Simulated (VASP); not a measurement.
Here is a VASP 6.6.1 calculation.

The input POSCAR:

```
TaN
1.0
    2.9379988584      0.0661049743      0.0000000000
   -1.4117508421      2.5113291605      0.0000000000
    0.0000000000      0.0000000000      2.8830000000
Ta N
1 1
Direct
    0.3333333333      0.6666666667      0.5000000000
    0.0000000000      0.0000000000      0.0000000000
```

INCAR.step1

```
SYSTEM = TaN
PREC = Accurate ; ENCUT = 520
ISMEAR = 0 ; SIGMA = 0.15
LREAL = .FALSE. ; LASPH = .TRUE.
NELM = 60 ; NBANDS = 15
GGA = PE ; ALGO = Normal
EDIFF = 1E-4 ; LWAVE = .TRUE.
LCHARG = .FALSE.
```

File INCAR.step2:

```
SYSTEM = TaN
PREC = Accurate ; ENCUT = 520
EDIFF = 1E-6 ; ISMEAR = 0
SIGMA = 0.15 ; LREAL = .FALSE.
LASPH = .TRUE. ; NELM = 60
ALGO = Normal ; ISIF = 2
LWAVE = .FALSE. ; LCHARG = .FALSE.
METAGGA = R2SCAN ; LMIXTAU = .TRUE.
NBANDS = 15 ; ISTART = 1
```

KPOINTS

```
Automatic mesh
0
G
  18 18 16
  0 0 0
```

Potentials or basis: VASP PAW PBE potentials, release 64 (Ta_pv, N).

Run with:

```sh
$ cat potpaw_PBE.64/Ta_pv/POTCAR potpaw_PBE.64/N/POTCAR > POTCAR
$ cp INCAR.step1 INCAR
$ mpirun -np 1 vasp_std > vasp.out
$ cp INCAR.step2 INCAR
$ mpirun -np 1 vasp_std > vasp.out
```

Q: Estimate the largest force.

A: 0.068 eV/Å.

Q: What does it give for the pressure?

A: 1.9 GPa.

Q: Predict the band gap on the k mesh.

A: Zero (bands 8 and 9 overlap by 0.08 eV).

Forces on the atoms (eV/Å):
```
Ta   0.066 -0.014  0.000
N   -0.066  0.014  0.000
```

Caveat: the cell differs from its parent crystal (strain +0.0450 x Voigt [0, 0, 0, 0, 0, 1]); the PAW data sets were made with another functional, which shifts forces and pressure a little; spin-orbit coupling is left out, which moves the levels of the heavy elements.

The r2SCAN single point behind this (2 atoms in its input) needed 14 min on one MPI rank of Intel Xeon 6975P-C (Granite Rapids). The host was shared with other jobs.
